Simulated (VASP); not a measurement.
A run of VASP 6.6.1 is set up as follows.

The input INCAR:

```
  PREC = Accurate
  ENCUT = 600
  EDIFF = 1E-6
  ISMEAR = -1
  SIGMA = 0.1
  LREAL = False
  LASPH = True
  NELM = 60
  ALGO = Normal
  ISIF = 3
  LWAVE = False
  LCHARG = False
  GGA = PE
  IBRION = 2
  NSW = 32
  EDIFFG = -0.005
  PSTRESS = 310.0
```

File KPOINTS:

```
regular mesh
0
Gamma
  12 12 12
```

Contents of POSCAR:

```
TePb
1.0
    0.0000000000      3.1218802739      3.1218802739
    3.1218802739      0.0000000000      3.1218802739
    3.1218802739      3.1218802739      0.0000000000
Pb Te
1 1
Direct
    0.0000000000      0.0000000000      0.0000000000
    0.2500000000      0.2500000000      0.2500000000
```

Potentials or basis: VASP PAW PBE potentials, release 64 (Pb_d, Te).

The run is started by

```sh
$ cat potpaw_PBE.64/Pb_d/POTCAR potpaw_PBE.64/Te/POTCAR > POTCAR
$ mpirun -np 1 vasp_std > vasp.out
```

Task: Predict the band gap on the k mesh.

Result: Zero (bands 10 and 11 overlap by 1.12 eV).

Final structure:
```
Pb Te
1.0
     0.00000    3.12188    3.12188
     3.12188    0.00000    3.12188
     3.12188    3.12188    0.00000
Pb Te
1 1
Direct
  0.00000 0.00000 0.00000
  0.25000 0.25000 0.25000
```

Caveat: the relaxation stopped at its first step, so nothing moved; the cell is relaxed towards a set pressure, so the run minimises the enthalpy, not the energy; spin-orbit coupling is left out, which moves the levels of the heavy elements.

Cost: the PBE cell relaxation behind this (2 atoms in its input) took 30 s (wall time) on one MPI rank of AMD EPYC 9R45 (Zen 5). The host was shared with other jobs, which can slow a run.
